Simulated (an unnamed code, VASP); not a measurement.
# IrOs in VASP and in the unnamed code

```
Os Ir
1.0
     0.00000    2.54660    2.54660
     2.54660    0.00000    2.54660
     2.54660    2.54660    0.00000
Os Ir
1 1
Cartesian
  2.5466 2.5466 2.5466
  0.0000 0.0000 0.0000
```

Alike in both runs: functional r2SCAN; k mesh 18 × 18 × 18; occupations gaussian, width 0.1 eV; no spin polarisation.

The unnamed code relaxed the structure, and its values are those at the end. VASP's run is a single point on that final structure, the one shown.

|  | VASP | unnamed code |
| --- | --- | --- |
| version | VASP 6.6.1 | unnamed code |
| potentials or method | VASP PAW PBE potentials, release 64 (Os_sv_GW, Ir_sv_GW) | scalar-relativistic, plane waves, PAW |
| plane-wave cutoff (eV) | 620 | 500 |
| valence electrons in the cell | 33 | 33 |

The unnamed code gave:

- gap on the k mesh at the Fermi level (eV): none
- pressure (GPa): 0.0

**Question.** What did VASP give for the same quantities?

**Answer.** gap on the k mesh at the Fermi level (eV): none; pressure (GPa): -0.7.

VASP's potentials were made for PBE, not for r2SCAN. A gap of «none» marks a metal or a gap that the smearing closes.

Spin-orbit coupling is off throughout.

Time and hardware:

|  | VASP | unnamed code |
| --- | --- | --- |
| wall time | not given | 59 s |
| run on | 1 core | 1 thread |
| processor | Intel Xeon 6975P-C (Granite Rapids) | Arm Neoverse V2 |
| launch command | `mpirun -np 1 vasp_std > vasp.out` | `dft run input.yaml --threads 1 --pin off --max-ram 3072MiB --backend cpu --events-out ev --progress --plain --runs-dir out` |

Each time is that of a single run on a host shared with other jobs, which can slow it. The unnamed code's time covers its whole relaxation, of 4 steps. The unnamed code was a development build.
